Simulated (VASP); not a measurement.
# Ta2N (P-1) in VASP: a series of runs

Ta2N is run at these levels: LDA; tasks: single point.

Program: VASP 6.6.1. These are calculated values, not measurements. Logs are shortened: lines on timing, memory, paths and dates and some standing lists are left out, and cuts for length are marked.

**1. The cell of the first run**

The typed cell holds 3 atoms: a = 3.069 Å, b = 3.249 Å, c = 4.676 Å, α = 90.00°, β = 90.00°, γ = 125.89°.

**2. Single point, LDA (engineering shear strain xy -0.1400, normal strain along z -0.0233)**

The input, INCAR:

```
SYSTEM = Ta2N
PREC = Accurate
ENCUT = 520
EDIFF = 1E-6
ISMEAR = 0
SIGMA = 0.15
LREAL = .FALSE.
LASPH = .TRUE.
NELM = 80
ALGO = Normal
ISIF = 2
LWAVE = .FALSE.
LCHARG = .FALSE.
NBANDS = 20
```

The input, KPOINTS:

```
regular mesh
0
G
  15 15 8
  0 0 0
```

The input, POSCAR:

```
Ta2N
1.0
    3.0618406011     -0.2143288420      0.0000000000
   -1.7165345226      2.7587961639      0.0000000000
    0.0000000000      0.0000000000      4.6756217847
Ta N
2 1
Direct
    0.6666666667      0.3333333333      0.7466885012
    0.3333333333      0.6666666667      0.2533114988
    0.0000000000      0.0000000000      0.0000000000
```

Potentials or basis: VASP PAW LDA potentials, release 64 (Ta_pv, N).

Run with:

```console
$ cat potpaw_LDA.64/Ta_pv/POTCAR potpaw_LDA.64/N/POTCAR > POTCAR
$ mpirun -np 1 vasp_std > vasp.out
```

OUTCAR:

```text
SYSTEM = Ta2N
   PREC = Accurate
   ENCUT = 520
   EDIFF = 1E-6
   ISMEAR = 0
   LREAL = .FALSE.
   LASPH = .TRUE.
   NELM = 80
   ISIF = 2

 ion  position               nearest neighbor table
   1  0.667  0.333  0.747-   3 2.04   3 2.13   3 2.22   2 2.84   2 2.89   2 2.91   2 2.96   2 2.97
                             2 3.02
   2  0.333  0.667  0.253-   3 2.04   3 2.13   3 2.22   1 2.84   1 2.89   1 2.91   1 2.96   1 2.97
                             1 3.02
   3  0.000  0.000  0.000-   1 2.04   2 2.04   1 2.13   2 2.13   1 2.22   2 2.22

  LATTYP: Found a simple monoclinic cell.
 ALAT       =     2.8782220896
 B/A-ratio  =     1.6244826282
 C/A-ratio  =     1.0663989255
 COS(beta)  =    -0.4045359157

  Lattice vectors:

 A1 = (   1.3453060785,   2.5444673219,   0.0000000000)
 A2 = (   0.0000000000,   0.0000000000,  -4.6756217847)
 A3 = (  -3.0618406011,   0.2143288420,   0.0000000000)

Analysis of symmetry for initial positions (statically):
=====================================================================
 Subroutine PRICEL returns:
 Original cell was already a primitive cell.

 Routine SETGRP: Setting up the symmetry group for a
 simple monoclinic supercell.

 Subroutine GETGRP returns: Found  2 space group operations
 (whereof  2 operations were pure point group operations)
 out of a pool of  4 trial point group operations.

The static configuration has the point symmetry S_2 .

Analysis of symmetry for dynamics (positions and initial velocities):
=====================================================================
 Subroutine PRICEL returns:
 Original cell was already a primitive cell.

 Routine SETGRP: Setting up the symmetry group for a
 simple monoclinic supercell.

 Subroutine GETGRP returns: Found  2 space group operations
 (whereof  2 operations were pure point group operations)
 out of a pool of  4 trial point group operations.

The dynamic configuration has the point symmetry S_2 .

 Subroutine INISYM returns: Found  2 space group operations
 (whereof  2 operations are pure point group operations),
 and found     1 'primitive' translations

----------------------------------------------------------------------------------------

                                     Primitive cell

  volume of cell :      37.7748

  direct lattice vectors                    reciprocal lattice vectors
     3.061840601 -0.214328842  0.000000000     0.341473574  0.212466287  0.000000000
    -1.716534523  2.758796164  0.000000000     0.026528830  0.378983292  0.000000000
     0.000000000  0.000000000  4.675621785     0.000000000  0.000000000  0.213875297

  length of vectors
     3.069332944  3.249222529  4.675621785     0.402176734  0.379910667  0.213875297

  position of ions in fractional coordinates (direct lattice)
     0.666666667  0.333333333  0.746688501
     0.333333333  0.666666667  0.253311499
     0.000000000  0.000000000  0.000000000

  ion indices of the primitive-cell ions
   primitive index   ion index
                 1           1
                 2           2
                 3           3

----------------------------------------------------------------------------------------

 KPOINTS: regular mesh

Automatic generation of k-mesh.
 Grid dimensions read from file:
 generate k-points for:   15   15    8

 Generating k-lattice:

  Cartesian coordinates                     Fractional coordinates (reciprocal lattice)
     0.022764905  0.014164419  0.000000000     0.066666667 -0.000000000  0.000000000
     0.001768589  0.025265553  0.000000000     0.000000000  0.066666667  0.000000000
     0.000000000  0.000000000  0.026734412     0.000000000  0.000000000  0.125000000

  Length of vectors
     0.026811782  0.025327378  0.026734412

  Shift w.r.t. Gamma in fractional coordinates (k-lattice)
     0.000000000  0.000000000  0.000000000

 Subroutine IBZKPT returns following result:
 ===========================================

 Found    901 irreducible k-points:

 Following reciprocal coordinates:
            Coordinates               Weight
  0.000000  0.000000  0.000000      1.000000
  0.066667 -0.000000  0.000000      2.000000
  0.133333  0.000000  0.000000      2.000000
  0.200000  0.000000  0.000000      2.000000
  0.266667  0.000000  0.000000      2.000000
  0.333333  0.000000  0.000000      2.000000
[... 16 lines left out ...]
 -0.066667  0.066667  0.000000      2.000000
 -0.000000  0.133333  0.000000      2.000000
 [... further k-points ...]
   k-points           NKPTS =    901   k-points in BZ     NKDIM =    901   number of bands    NBANDS=     20
   number of dos      NEDOS =    301   number of ions     NIONS =      3
   total plane-waves  NPLWV =  20736
   dimension x,y,z NGX =    24 NGY =   24 NGZ =   36
   dimension x,y,z NGXF=    48 NGYF=   48 NGZF=   72
   ions per type =               2   1
   NGX,Y,Z   is equivalent  to a cutoff of  13.00, 12.28, 12.80 a.u.
   NGXF,Y,Z  is equivalent  to a cutoff of  26.00, 24.56, 25.60 a.u.
 SYSTEM =  Ta2N
   PREC   = accura    normal or accurate (medium, high low for compatibility)
   ISTART =      0    job   : 0-new  1-cont  2-samecut
   ICHARG =      2    charge: 1-file 2-atom 10-const
   ISPIN  =      1    spin polarized calculation?
   LNONCOLLINEAR =      F non collinear calculations
   LSORBIT =      F    spin-orbit coupling
   LASPH  =      T    aspherical Exc in radial PAW
   ENCUT  =  520.0 eV  38.22 Ry    6.18 a.u.   5.71  6.04  8.69*2*pi/ulx,y,z
   NELM   =     80;   NELMIN=  2; NELMDL= -5     # of ELM steps
   EDIFF  = 0.1E-05   stopping-criterion for ELM
   LREAL  =      F    real-space projection
   EDIFFG = 0.1E-04   stopping-criterion for IOM
   NSW    =      0    number of steps for IOM
   IBRION =     -1    ionic relax: 0-MD 1-quasi-New 2-CG
   NFREE  =      0    steps in history (QN), initial steepest desc. (CG)
   ISIF   =      2    stress and relaxation
   ISYM   =      2    0-nonsym 1-usesym 2-fastsym
   POTIM  = 0.5000    time-step for ionic-motion
   TEBEG  =    0.0;   TEEND  =   0.0 temperature during run
   PSTRESS=    0.0 pullay stress
   NELECT =      27.0000    total number of electrons
   NUPDOWN=      -1.0000    fix difference up-down
   EMIN   =  10.00;   EMAX   =-10.00  energy-range for DOS
   EFERMI =   0.00;   METHOD = LEGACY
   ISMEAR =     0;   SIGMA  =   0.15  broadening in eV -4-tet -1-fermi 0-gaus
   EFERMI_NEDOS =   21; number of points for ismear=-14 and -15
   IALGO  =     38    algorithm
   IMIX   =      4    mixing-type and parameters
     AMIX     =   0.40;   BMIX     =  1.00
     AMIX_MAG =   1.60;   BMIX_MAG =  1.00
  volume/ion in A,a.u.               =      12.59        84.97
  Fermi-wavevector in a.u.,A,eV,Ry     =   1.463734  2.766056 29.150712  2.142517
  Thomas-Fermi vector in A             =   2.579794
   LORBIT       =      0    0 simple, 1 ext, 2 COOP (PROOUT), +10 PAW based schemes
   GGA     = CA    functional components
   LHFCALC =     F    Hartree Fock is set to
   AEXX    =    0.0000 exact exchange contribution
   IVDW    =     0    specifies the selected vdW correction
   LEPSILON=     F    determine dielectric tensor
   LRPA    =     F    only Hartree local field effects (RPA)
 non-spin polarized calculation
 Gauss-broadening in eV      SIGMA  =   0.15
  energy-cutoff  :      520.00
  volume of cell :       37.77
 maximum number of plane-waves:      1036
   NGX = 11   NGY = 13   NGZ = 17

 number of electron      27.0000000 magnetization

 Free energy of the ion-electron system (eV)
  ---------------------------------------------------
  ext. energy  EPLUGINS =         0.00000000
  ---------------------------------------------------
  free energy    TOTEN  =       -37.19140871 eV

  energy without entropy =      -37.17729676  energy(sigma->0) =      -37.18435274

 E-fermi :   8.0122     XC(G=0): -13.4493

 val. band max:        8.0037475261   @ k =   0.2667  -0.2667   0.2500
 cond. band min:       8.0125529527   @ k =  -0.4000   0.4667   0.3750
 fundamental gap:      0.0088054266
 Fermi energy:         8.0122282411

 k-point     1 :       0.0000    0.0000    0.0000
  band No.  band energies     occupation
      1     -27.4627      2.00000
      2     -26.5948      2.00000
      3     -26.4141      2.00000
      4     -26.3686      2.00000
      5     -26.1909      2.00000
      6     -26.1237      2.00000
[... 12 lines left out ...]
     19      10.3685      0.00000
     20      13.9045      0.00000

 k-point     2 :       0.0667   -0.0000    0.0000
  band No.  band energies     occupation
      1     -27.4419      2.00000
      2     -26.6096      2.00000
      3     -26.4464      2.00000
      4     -26.3859      2.00000
      5     -26.2356      2.00000
      6     -26.1318      2.00000
[... 12 lines left out ...]
     19      10.3474      0.00000
     20      14.1184      0.00000

 k-point     3 :       0.1333    0.0000    0.0000
  band No.  band energies     occupation
      1     -27.3816      2.00000
      2     -26.6512      2.00000
      3     -26.5606      2.00000
      4     -26.4180      2.00000
      5     -26.3542      2.00000
      6     -26.1544      2.00000
[... 12 lines left out ...]
     19      11.3938      0.00000
     20      14.1747      0.00000

 k-point     4 :       0.2000    0.0000    0.0000
  band No.  band energies     occupation
      1     -27.2873      2.00000
      2     -26.7454      2.00000
      3     -26.7041      2.00000
      4     -26.5469      2.00000
      5     -26.4285      2.00000
      6     -26.1929      2.00000
[... 429 lines left out ...]
 k-point    23 :      -0.0667    0.0667    0.0000
  band No.  band energies     occupation
      1     -27.4481      2.00000
      2     -26.6217      2.00000
      3     -26.4411      2.00000
      4     -26.3772      2.00000
      5     -26.1920      2.00000
      6     -26.1313      2.00000
[... 12 lines left out ...]
     19      10.5509      0.00000
     20      13.7479      0.00000

 k-point    24 :      -0.0000    0.1333    0.0000
  band No.  band energies     occupation
      1     -27.3920      2.00000
      2     -26.6350      2.00000
      3     -26.5510      2.00000
      4     -26.4235      2.00000
      5     -26.3141      2.00000
      6     -26.1523      2.00000
[... 12 lines left out ...]
     19      11.1901      0.00000
     20      13.7699      0.00000

 [... further k-points ...]

------------------------ aborting loop because EDIFF is reached ----------------------------------------

  FORCE on cell =-STRESS in cart. coord.  units (eV):
  Direction    XX          YY          ZZ          XY          YZ          ZX
  --------------------------------------------------------------------------------------
  -------------------------------------------------------------------------------------
  Total        3.2297023      3.1578638      4.4285721      5.7390154     -0.3460103     -2.3452446
  in kB      136.9844252    133.9374694    187.8332252    243.4142999    -14.6756633    -99.4710805
  external PRESSURE =     152.9183733 kB  Pullay stress =       0.0000000 kB

 VOLUME and BASIS-vectors are now :
 -----------------------------------------------------------------------------
  energy-cutoff  :      520.00
  volume of cell :       37.77
      direct lattice vectors                 reciprocal lattice vectors
     3.061840601 -0.214328842  0.000000000     0.341473574  0.212466287  0.000000000
    -1.716534523  2.758796164  0.000000000     0.026528830  0.378983292  0.000000000
     0.000000000  0.000000000  4.675621785     0.000000000  0.000000000  0.213875297

 POSITION                                       TOTAL-FORCE (eV/Angst)
 -----------------------------------------------------------------------------------
      1.46905      0.77671      3.49123         0.266578      0.029488     -0.518595
     -0.12374      1.76775      1.18439        -0.266578     -0.029488      0.518595
      0.00000      0.00000      0.00000         0.000000      0.000000      0.000000
 -----------------------------------------------------------------------------------
    total drift:                                0.000000     -0.000000      0.000000

  FREE ENERGIE OF THE ION-ELECTRON SYSTEM (eV)
  ---------------------------------------------------
  free  energy   TOTEN  =       -37.1914087148 eV

  energy  without entropy=      -37.1772967617  energy(sigma->0) =      -37.18435274
```

It took 3 min on 1 thread of Intel Xeon 6975P-C (Granite Rapids), shared host; peak memory 0.64 GiB.

What came out:

```
Free energy            : -37.1914 eV
Pressure               : 15.3 GPa
Largest force          : 0.584 eV/Å
Band gap on the k mesh : zero (an odd number of electrons rules out a gap without spin polarisation)
```

Forces in eV/Å, atoms in the order of the input:
```
Ta   0.267  0.029 -0.519
Ta  -0.267 -0.029  0.519
N    0.000  0.000  0.000
```

Stress tensor (GPa, compression positive):
```
13.70 24.34 -9.95
24.34 13.39 -1.47
-9.95 -1.47 18.78
```

Caveat: the cell differs from its parent crystal (engineering shear strain xy -0.1400, normal strain along z -0.0233); the stress differs along the axes, from 13 to 19 GPa; spin-orbit coupling is left out, which moves the levels of the heavy elements.

(Continued in part 2 of 2.)
